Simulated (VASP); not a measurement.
# WSe3 (P4/mmm) in VASP: relaxation of cell and atoms with PBE

Aim: the relaxation of cell and atoms of WSe3 with PBE.

Program: VASP 6.6.1. These are calculated values, not measurements. Logs are shortened: lines on timing, memory, paths and dates and some standing lists are left out, and cuts for length are marked.

## 1. The cell of the first run

The structure is tetragonal, space group P4/mmm (No. 123). Conventional cell: a = 3.014 Å, b = 3.014 Å, c = 11.129 Å, α = 90.00°, β = 90.00°, γ = 90.00°. Within 3.5 Å of W (site symmetry 4/mmm) lie 8 Se at 2.66 Å and 4 W at 3.01 Å. Se (site symmetry 4mm) has 4 W at 2.66 Å and 5 Se at 3.01 to 3.18 Å within 3.5 Å. Se (site symmetry 4/mmm) has 6 Se at 3.01 to 3.98 Å within 4.0 Å.

The cell was generated, and may not be a known phase.

## 2. Relaxation of cell and atoms, PBE

Input file INCAR:

```
SYSTEM = WSe3
  ALGO = Normal
  EDIFF = 1E-6
  EDIFFG = -0.01
  ENCUT = 600
  GGA = PE
  IBRION = 2
  ISIF = 3
  ISMEAR = 0
  LASPH = .TRUE.
  LCHARG = .FALSE.
  LREAL = .FALSE.
  LWAVE = .FALSE.
  NELM = 80
  NSW = 100
  PREC = Accurate
  SIGMA = 0.1
```

Input file KPOINTS:

```
k-points
0
G
  16 16 4
  0 0 0
```

Input file POSCAR:

```
WSe3
1.0
    3.0144172141      0.0000000000      0.0000000000
    0.0000000000      3.0144172141      0.0000000000
    0.0000000000      0.0000000000     11.1294069320
W Se
1 3
Direct
    0.5000000000      0.5000000000      0.5000000000
    0.0000000000      0.0000000000      0.3572164130
    0.0000000000      0.0000000000      0.6427835870
    0.0000000000      0.0000000000      0.0000000000
```

Potentials or basis: VASP PAW PBE potentials, release 64 (W_sv, Se).

Launch:

```
cat potpaw_PBE.64/W_sv/POTCAR potpaw_PBE.64/Se/POTCAR > POTCAR
mpirun -np 1 vasp_std > vasp.out
```

OUTCAR:

```text
SYSTEM = WSe3
   EDIFF = 1E-6
   EDIFFG = -0.01
   ENCUT = 600
   GGA = PE
   IBRION = 2
   ISIF = 3
   ISMEAR = 0
   LASPH = .TRUE.
   LREAL = .FALSE.
   NELM = 80
   NSW = 100
   PREC = Accurate

 ion  position               nearest neighbor table
   1  0.500  0.500  0.500-   2 2.66   3 2.66   2 2.66   3 2.66   2 2.66   3 2.66   2 2.66   3 2.66

   2  0.000  0.000  0.357-   1 2.66   1 2.66   1 2.66   1 2.66
   3  0.000  0.000  0.643-   1 2.66   1 2.66   1 2.66   1 2.66
   4  0.000  0.000  0.000-

  LATTYP: Found a simple tetragonal cell.
 ALAT       =     3.0144172141
 C/A-ratio  =     3.6920592412

  Lattice vectors:

 A1 = (   3.0144172141,   0.0000000000,   0.0000000000)
 A2 = (   0.0000000000,   3.0144172141,   0.0000000000)
 A3 = (   0.0000000000,   0.0000000000,  11.1294069320)

Analysis of symmetry for initial positions (statically):
=====================================================================
 Subroutine PRICEL returns:
 Original cell was already a primitive cell.

 Routine SETGRP: Setting up the symmetry group for a
 simple tetragonal supercell.

 Subroutine GETGRP returns: Found 16 space group operations
 (whereof 16 operations were pure point group operations)
 out of a pool of 16 trial point group operations.

The static configuration has the point symmetry D_4h.

Analysis of symmetry for dynamics (positions and initial velocities):
=====================================================================
 Subroutine PRICEL returns:
 Original cell was already a primitive cell.

 Routine SETGRP: Setting up the symmetry group for a
 simple tetragonal supercell.

 Subroutine GETGRP returns: Found 16 space group operations
 (whereof 16 operations were pure point group operations)
 out of a pool of 16 trial point group operations.

The dynamic configuration has the point symmetry D_4h.

 Subroutine INISYM returns: Found 16 space group operations
 (whereof 16 operations are pure point group operations),
 and found     1 'primitive' translations

----------------------------------------------------------------------------------------

                                     Primitive cell

  volume of cell :     101.1297

  direct lattice vectors                    reciprocal lattice vectors
     3.014417214  0.000000000  0.000000000     0.331739082  0.000000000  0.000000000
     0.000000000  3.014417214  0.000000000     0.000000000  0.331739082  0.000000000
     0.000000000  0.000000000 11.129406932     0.000000000  0.000000000  0.089852047

  length of vectors
     3.014417214  3.014417214 11.129406932     0.331739082  0.331739082  0.089852047

  position of ions in fractional coordinates (direct lattice)
     0.500000000  0.500000000  0.500000000
     0.000000000  0.000000000  0.357216413
     0.000000000  0.000000000  0.642783587
     0.000000000  0.000000000  0.000000000

  ion indices of the primitive-cell ions
   primitive index   ion index
                 1           1
                 2           2
                 3           3
                 4           4

----------------------------------------------------------------------------------------

 KPOINTS: k-points

Automatic generation of k-mesh.
 Grid dimensions read from file:
 generate k-points for:   16   16    4

 Generating k-lattice:

  Cartesian coordinates                     Fractional coordinates (reciprocal lattice)
     0.020733693  0.000000000  0.000000000     0.062500000  0.000000000  0.000000000
     0.000000000  0.020733693  0.000000000     0.000000000  0.062500000  0.000000000
     0.000000000  0.000000000  0.022463012     0.000000000  0.000000000  0.250000000

  Length of vectors
     0.020733693  0.020733693  0.022463012

  Shift w.r.t. Gamma in fractional coordinates (k-lattice)
     0.000000000  0.000000000  0.000000000

 Subroutine IBZKPT returns following result:
 ===========================================

 Found    135 irreducible k-points:

 Following reciprocal coordinates:
            Coordinates               Weight
  0.000000  0.000000  0.000000      1.000000
  0.062500  0.000000  0.000000      4.000000
  0.125000  0.000000  0.000000      4.000000
  0.187500  0.000000  0.000000      4.000000
  0.250000  0.000000  0.000000      4.000000
  0.312500  0.000000  0.000000      4.000000
[... 16 lines left out ...]
  0.437500  0.125000  0.000000      8.000000
  0.500000  0.125000  0.000000      4.000000
 [... further k-points ...]
   k-points           NKPTS =    135   k-points in BZ     NKDIM =    135   number of bands    NBANDS=     20
   number of dos      NEDOS =    301   number of ions     NIONS =      4
   total plane-waves  NPLWV =  51840
   dimension x,y,z NGX =    24 NGY =   24 NGZ =   90
   dimension x,y,z NGXF=    48 NGYF=   48 NGZF=  180
   ions per type =               1   3
   NGX,Y,Z   is equivalent  to a cutoff of  13.24, 13.24, 13.44 a.u.
   NGXF,Y,Z  is equivalent  to a cutoff of  26.47, 26.47, 26.89 a.u.
 SYSTEM =  WSe3
   PREC   = accura    normal or accurate (medium, high low for compatibility)
   ISTART =      0    job   : 0-new  1-cont  2-samecut
   ICHARG =      2    charge: 1-file 2-atom 10-const
   ISPIN  =      1    spin polarized calculation?
   LNONCOLLINEAR =      F non collinear calculations
   LSORBIT =      F    spin-orbit coupling
   LASPH  =      T    aspherical Exc in radial PAW
   ENCUT  =  600.0 eV  44.10 Ry    6.64 a.u.   6.02  6.02 22.23*2*pi/ulx,y,z
   NELM   =     80;   NELMIN=  2; NELMDL= -5     # of ELM steps
   EDIFF  = 0.1E-05   stopping-criterion for ELM
   LREAL  =      F    real-space projection
   EDIFFG = -.1E-01   stopping-criterion for IOM
   NSW    =    100    number of steps for IOM
   IBRION =      2    ionic relax: 0-MD 1-quasi-New 2-CG
   NFREE  =      1    steps in history (QN), initial steepest desc. (CG)
   ISIF   =      3    stress and relaxation
   ISYM   =      2    0-nonsym 1-usesym 2-fastsym
   POTIM  = 0.5000    time-step for ionic-motion
   TEBEG  =    0.0;   TEEND  =   0.0 temperature during run
   PSTRESS=    0.0 pullay stress
   NELECT =      32.0000    total number of electrons
   NUPDOWN=      -1.0000    fix difference up-down
   EMIN   =  10.00;   EMAX   =-10.00  energy-range for DOS
   EFERMI =   0.00;   METHOD = LEGACY
   ISMEAR =     0;   SIGMA  =   0.10  broadening in eV -4-tet -1-fermi 0-gaus
   EFERMI_NEDOS =   21; number of points for ismear=-14 and -15
   IALGO  =     38    algorithm
   IMIX   =      4    mixing-type and parameters
     AMIX     =   0.40;   BMIX     =  1.00
     AMIX_MAG =   1.60;   BMIX_MAG =  1.00
  volume/ion in A,a.u.               =      25.28       170.61
  Fermi-wavevector in a.u.,A,eV,Ry     =   1.115574  2.108130 16.932538  1.244506
  Thomas-Fermi vector in A             =   2.252180
   LORBIT       =      0    0 simple, 1 ext, 2 COOP (PROOUT), +10 PAW based schemes
   GGA     = PE    functional components
   LHFCALC =     F    Hartree Fock is set to
   AEXX    =    0.0000 exact exchange contribution
   IVDW    =     0    specifies the selected vdW correction
   LEPSILON=     F    determine dielectric tensor
   LRPA    =     F    only Hartree local field effects (RPA)
 conjugate gradient relaxation of ions
 non-spin polarized calculation
 Gauss-broadening in eV      SIGMA  =   0.10
  energy-cutoff  :      600.00
  volume of cell :      101.13
 maximum number of plane-waves:      3416
   NGX = 13   NGY = 13   NGZ = 45

--------------------------------------- Ionic step        1  -------------------------------------------

 number of electron      31.9999993 magnetization

 Free energy of the ion-electron system (eV)
  ---------------------------------------------------
  ext. energy  EPLUGINS =         0.00000000
  ---------------------------------------------------
  free energy    TOTEN  =       -23.27135989 eV

  energy without entropy =      -23.26055284  energy(sigma->0) =      -23.26595637

------------------------ aborting loop because EDIFF is reached ----------------------------------------

  FORCE on cell =-STRESS in cart. coord.  units (eV):
  Direction    XX          YY          ZZ          XY          YZ          ZX
  --------------------------------------------------------------------------------------
  -------------------------------------------------------------------------------------
  Total        0.3301951      0.3301951     -0.3169354      0.0000000     -0.0000000      0.0000000
  in kB        5.2312134      5.2312134     -5.0211427      0.0000000     -0.0000000      0.0000000
  external PRESSURE =       1.8137613 kB  Pullay stress =       0.0000000 kB
[... 95 lines left out ...]
  FREE ENERGIE OF THE ION-ELECTRON SYSTEM (eV)
  ---------------------------------------------------
  free  energy   TOTEN  =       -23.2730390303 eV

  energy  without entropy=      -23.2622685935  energy(sigma->0) =      -23.26765381

[... ionic steps 4 to 14 ...]

--------------------------------------- Ionic step       15  -------------------------------------------

 number of electron      31.9999994 magnetization

------------------------ aborting loop because EDIFF is reached ----------------------------------------

  FORCE on cell =-STRESS in cart. coord.  units (eV):
  Direction    XX          YY          ZZ          XY          YZ          ZX
  --------------------------------------------------------------------------------------
  -------------------------------------------------------------------------------------
  Total       -0.0618258     -0.0618258      0.2216366      0.0000000      0.0000000      0.0000000
  in kB       -1.0247393     -1.0247393      3.6735416      0.0000000      0.0000000      0.0000000
  external PRESSURE =       0.5413543 kB  Pullay stress =       0.0000000 kB
[... 61 lines left out ...]
  energy  without entropy=      -23.2685422142  energy(sigma->0) =      -23.27326789

--------------------------------------- Ionic step       17  -------------------------------------------

 number of electron      31.9999993 magnetization

 Free energy of the ion-electron system (eV)
  ---------------------------------------------------
  ext. energy  EPLUGINS =         0.00000000
  ---------------------------------------------------
  free energy    TOTEN  =       -23.27827536 eV

  energy without entropy =      -23.26860855  energy(sigma->0) =      -23.27344196

 E-fermi :   4.0446     XC(G=0):  -9.5763

 val. band max:        4.0421791505   @ k =   0.4375   0.3125   0.5000
 cond. band min:       4.0538754568   @ k =   0.4375   0.0625   0.5000
 fundamental gap:      0.0116963062
 Fermi energy:         4.0445706744

 k-point     1 :       0.0000    0.0000    0.0000
  band No.  band energies     occupation
      1     -70.3657      2.00000
      2     -34.5662      2.00000
      3     -34.4497      2.00000
      4     -34.4497      2.00000
      5     -11.7822      2.00000
      6     -10.3211      2.00000
[... 12 lines left out ...]
     19       6.2116      0.00000
[... 513 lines left out ...]
      4     -34.4682      2.00000
      5      -9.5350      2.00000
      6      -9.2513      2.00000
[... 12 lines left out ...]
     19       6.8373      0.00000
     20       7.4125      0.00000

 [... further k-points ...]

------------------------ aborting loop because EDIFF is reached ----------------------------------------

  FORCE on cell =-STRESS in cart. coord.  units (eV):
  Direction    XX          YY          ZZ          XY          YZ          ZX
  --------------------------------------------------------------------------------------
  -------------------------------------------------------------------------------------
  Total        0.0143051      0.0143051      0.0290535      0.0000000      0.0000000      0.0000000
  in kB        0.2362903      0.2362903      0.4799020      0.0000000      0.0000000      0.0000000
  external PRESSURE =       0.3174942 kB  Pullay stress =       0.0000000 kB
[... 19 lines left out ...]
  FREE ENERGIE OF THE ION-ELECTRON SYSTEM (eV)
  ---------------------------------------------------
  free  energy   TOTEN  =       -23.2782753642 eV

  energy  without entropy=      -23.2686085489  energy(sigma->0) =      -23.27344196

 reached required accuracy - stopping structural energy minimisation
```

Run time: 34 min. Hardware: 1 thread of Intel Xeon 6975P-C, shared host; peak memory 0.49 GiB.

What came out:

- Free energy: -23.2783 eV
- Relaxed volume: 24.25 Å³/atom
- Relaxed cell: a = 3.027 Å, b = 3.027 Å, c = 10.583 Å, α = 90.00°, β = 90.00°, γ = 90.00°
- Space group after relaxing (to 0.1 Å): P4/mmm (No. 123)
- Energy gained by relaxing: 1.7 meV/atom
- Ionic steps: 17
- Pressure after relaxing: 0.0 GPa
- Band gap on the k mesh: zero (bands 16 and 17 overlap by 1.20 eV)

Step by step:
| step | energy change (eV) | largest force (eV/Å) | pressure (GPa) | volume (Å³) |
| --- | --- | --- | --- | --- |
| 1 | 0.0000 | 0.0400 | 0.18 | 101.13 |
| 2 | -0.0016 | 0.0106 | -0.29 | 101.55 |
| 3 | -0.0017 | 0.0027 | -0.20 | 101.48 |
| 4 | -0.0019 | 0.0810 | 0.09 | 101.10 |
| 5 | -0.0019 | 0.0624 | 0.03 | 101.19 |
| 6 | -0.0023 | 0.0661 | 0.01 | 101.01 |
| 7 | -0.0032 | 0.0789 | 0.07 | 100.47 |
| 8 | -0.0047 | 0.1055 | 0.17 | 99.38 |
| 9 | -0.0052 | 0.1628 | 0.43 | 97.20 |
| 10 | -0.0054 | 0.1546 | 0.41 | 97.16 |
| 11 | -0.0057 | 0.1318 | 0.31 | 97.03 |
| 12 | -0.0062 | 0.0862 | 0.15 | 96.78 |
| 13 | -0.0058 | 0.0030 | -0.17 | 96.26 |
| 14 | -0.0062 | 0.0610 | 0.06 | 96.63 |
| 15 | -0.0063 | 0.0554 | 0.05 | 96.66 |
| 16 | -0.0066 | 0.0378 | 0.04 | 96.78 |
| 17 | -0.0069 | 0.0012 | 0.03 | 97.00 |

Final structure:
```xyz
4
Lattice="3.0275 0.0000 0.0000 0.0000 3.0275 0.0000 0.0000 0.0000 10.5825" Properties=species:S:1:pos:R:3 pbc="T T T"
W     1.5137    1.5137    5.2913
Se    0.0000    0.0000    3.7127
Se    0.0000    0.0000    6.8699
Se    0.0000    0.0000    0.0000
```

Levels at points of the mesh, in eV from the Fermi level:
```tsv
k point	band 14	band 15	band 16	band 17	band 18	band 19
(0.00, 0.00, 0.00)	-0.44	-0.04	-0.04	1.62	2.17	2.17
(0.50, 0.00, 0.00)	-2.44	-0.57	0.48	1.41	2.96	3.10
(0.50, 0.50, 0.00)	-2.65	-1.15	-0.50	1.03	2.62	2.62
(0.00, 0.00, 0.50)	-0.13	-0.04	-0.04	1.62	2.16	2.16
(0.50, 0.00, 0.50)	-2.44	-0.62	0.48	1.40	2.90	3.10
(0.50, 0.50, 0.50)	-2.66	-1.15	-0.09	0.51	2.65	2.65
```

Caveat: spin-orbit coupling is left out, which moves the levels of the heavy elements; this functional lacks dispersion, which binds layers or chains, so the pressure and a relaxed spacing across them are unreliable.
